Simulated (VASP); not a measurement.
A run of VASP 6.6.1 is set up as follows.

The input INCAR:

```
SYSTEM = Si4C
PREC     = Accurate       ! precision mode
ENCUT    = 600            ! plane-wave cutoff, eV
EDIFF    = 1E-7           ! SCF threshold, eV
ISMEAR   = 0              ! smearing method
SIGMA    = 0.2            ! smearing width, eV
LREAL    = .FALSE.        ! projectors in reciprocal space
LASPH    = .TRUE.         ! aspherical terms in the spheres
NELM     = 120            ! most SCF steps
ALGO     = Normal         ! electronic algorithm
ISIF     = 3              ! what is computed and relaxed
LWAVE    = .FALSE.        ! write WAVECAR
LCHARG   = .FALSE.        ! write CHGCAR
GGA      = PE             ! functional
IBRION   = 2              ! ionic algorithm
NSW      = 36             ! ionic steps
EDIFFG   = -0.08          ! ionic threshold
GGA_COMPAT= .FALSE.      
NELMIN   = 4
```

File KPOINTS:

```
regular mesh
0
G
  4 4 3
  0 0 0
```

Contents of POSCAR:

```
Si4C
1.0
    3.7500590600      0.0000000000      0.0000000000
    0.0000000000      3.7500590600      0.0000000000
    0.0000000000      0.0000000000      5.2747439900
Si C
4 1
Direct
    0.0000000000      0.5000000000      0.7248116100
    0.5000000000      0.0000000000      0.2751883900
    0.5000000000      0.5000000000      0.2583250200
    0.5000000000      0.5000000000      0.7416749800
    0.0000000000      0.0000000000      0.5000000000
```

Potentials or basis: VASP PAW PBE potentials, release 64 (Si, C).

Command:

```bash
$ cat potpaw_PBE.64/Si/POTCAR potpaw_PBE.64/C/POTCAR > POTCAR
$ mpirun -np 1 vasp_std > vasp.out
```

Q: Predict the relaxed volume.

A: 17.39 Å³/atom.

Q: Predict the relaxed cell.

A: a = 4.064 Å, b = 4.064 Å, c = 5.264 Å, α = 90.00°, β = 90.00°, γ = 90.00°.

Final structure:
```
CELL_PARAMETERS angstrom
4.06411 0.00000 0.00000
0.00000 4.06411 0.00000
0.00000 0.00000 5.26355
ATOMIC_POSITIONS crystal
Si 0.00000 0.50000 0.49940
Si 0.50000 0.00000 0.50060
Si 0.50000 0.50000 0.22363
Si 0.50000 0.50000 0.77637
C 0.00000 0.00000 0.50000
```

Caveat: the k points lie up to 0.40 Å⁻¹ apart in the final cell, too coarse for converged energies and pressures of a metal; the volume moved by over 15 % at a fixed basis, so the end points are rough.

Time and hardware: the PBE cell relaxation behind this (5 atoms in its input) took 4.8 min of wall time on one MPI rank of Intel Xeon (Emerald Rapids). The host was shared with other jobs, which can slow a run.
